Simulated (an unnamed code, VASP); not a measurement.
**Two plane-wave programs on Ni**

```xyz
2
Lattice="0.0000 2.3322 2.3322 2.3322 0.0000 2.3322 2.3322 2.3322 0.0000" Properties=species:S:1:pos:R:3 pbc="T T T"
Ni    0.0000    0.0000    0.0000
Ni    2.3322    2.3322    2.3322
```

Alike in both runs: task single point; functional BLYP; k mesh 13 × 13 × 13; occupations fermi-dirac, width 0.05 eV; collinear spin.

|  | VASP | unnamed code |
| --- | --- | --- |
| version | VASP 6.6.1 | unnamed code |
| potentials or method | VASP PAW PBE potentials, release 64 (Ni) | plane waves (420 eV) with PAW, scalar-relativistic |
| plane-wave cutoff (eV) | 520 | 420 |
| valence electrons in the cell | 20 | 36 |

```csv
,VASP,unnamed code,unnamed code less VASP
pressure (GPa),6.3,6.3,+0.01
net moment per atom (μB),0.48,0.49,+0.011
size of the moment on the site where the two differ most (μB),0.48,0.50,+0.020
```

VASP's potentials were made for PBE, not for BLYP. Site moments also hang on the region over which each program counts them. With one functional, cell and mesh, what is left measures potentials, basis and numerics. VASP's potentials hold 20 valence electrons a cell and the unnamed code's 36, so a difference there can come from the potentials and not from the codes.

How long it took:

|  | VASP | unnamed code |
| --- | --- | --- |
| wall time | not given | 3.9 s |
| run on | 1 core | 2 threads |
| processor | Intel Xeon 8259CL | Arm Neoverse V2 |
| launch command | `mpirun -np 1 vasp_std > vasp.out` | not recorded |

Each time is that of a single run on a shared host, so it is rough. A run may also have computed things that aren't shown. The unnamed code was a development build. These times show the scale of the cost.
